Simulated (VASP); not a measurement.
A run of VASP 6.6.1 is set up as follows.

The input INCAR:

```
SYSTEM = BaZrO3
ALGO = Normal
EDIFF = 1E-6
ENCUT = 600
GGA = CA
GGA_COMPAT = .False.
ISIF = 2
ISMEAR = 0
LASPH = .True.
LCHARG = .False.
LREAL = .False.
LWAVE = .False.
NBANDS = 28
NELM = 120
PREC = Accurate
SIGMA = 0.02
```

KPOINTS

```
k-points
0
Gamma
  6 6 6
  0 0 0
```

File POSCAR:

```
BaZrO3
1.0
    4.1475222305      0.0000000000      0.0000000000
    0.0000000000      4.1475222305      0.0000000000
    0.0000000000      0.0000000000      4.1475222305
Ba O Zr
1 3 1
Direct
    0.0000000000      0.0000000000      0.0000000000
    0.5000000000      0.5000000000      0.0000000000
    0.0000000000      0.5000000000      0.5000000000
    0.5000000000      0.0000000000      0.5000000000
    0.5000000000      0.5000000000      0.5000000000
```

Potentials or basis: VASP PAW LDA potentials, release 64 (Ba_sv, O, Zr_sv).

The run is started by

```console
$ cat potpaw_LDA.64/Ba_sv/POTCAR potpaw_LDA.64/O/POTCAR potpaw_LDA.64/Zr_sv/POTCAR > POTCAR
$ mpirun -np 1 vasp_std > vasp.out
```

(1) What does it give for the pressure?

(2) What does it give for the band gap on the k mesh?

Answers

(1) 1.3 GPa.

(2) 3.13 eV (least direct gap 3.31 eV).

Caveat: spin-orbit coupling is left out, which moves the levels of the heavy elements.

The LDA single point behind this (5 atoms in its input) took 24 s (wall time) on one MPI rank of Intel Xeon 8481C. The host was shared, so the time is rough.
